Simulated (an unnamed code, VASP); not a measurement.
**Te2Mo: VASP beside the unnamed code**

```
CELL_PARAMETERS angstrom
3.43500 0.00000 0.00000
-1.71750 2.97480 0.00000
0.00000 0.00000 32.00000
ATOMIC_POSITIONS crystal
Mo 0.00000 0.00000 0.50000
Te 0.33333 0.66667 0.56120
Te 0.33333 0.66667 0.43880
```

Alike in both runs: task single point; functional PBE; dispersion D3(BJ); k mesh 9 × 9 × 1; occupations gaussian, width 0.02 eV; no spin polarisation.

```csv
,VASP,unnamed code
version,VASP 6.6.1,unnamed code
potentials or method,"VASP PAW PBE potentials, release 64 (Mo_sv, Te), cutoff 400 eV","scalar-relativistic, plane waves, PAW"
valence electrons in the cell,26,46
```

|  | VASP | unnamed code | unnamed code less VASP |
| --- | --- | --- | --- |
| gap on the k mesh at the Fermi level (eV) | 0.86 | 0.86 | -0.001 |
| least direct gap on the mesh (eV) | 1.27 | 1.27 | -0.002 |
| rms of the force components (eV/Å) | 0.630 | 0.634 | +0.0041 |

Atom by atom the forces differ by 0.004 eV/Å (rms over components). VASP's potentials hold 26 valence electrons a cell and the unnamed code's 46, so a difference there can come from the potentials and not from the codes.

Spin-orbit coupling is off throughout.

Time and hardware:

|  | VASP | unnamed code |
| --- | --- | --- |
| wall time | not given | 10 s |
| run on | 1 core | 1 thread |
| processor | Intel Xeon 6975P-C (Granite Rapids) | Arm Neoverse V2 |
| launch command | `mpirun -np 1 vasp_std > vasp.out` | `dft run input.yaml --threads 1 --pin off --max-ram 3072MiB --backend cpu --events-out ev --progress --plain --runs-dir out` |

Each run was timed once on a shared host, so it is rough. A time includes anything else that the run computed. The unnamed code was a development build. These times show the scale of the cost.
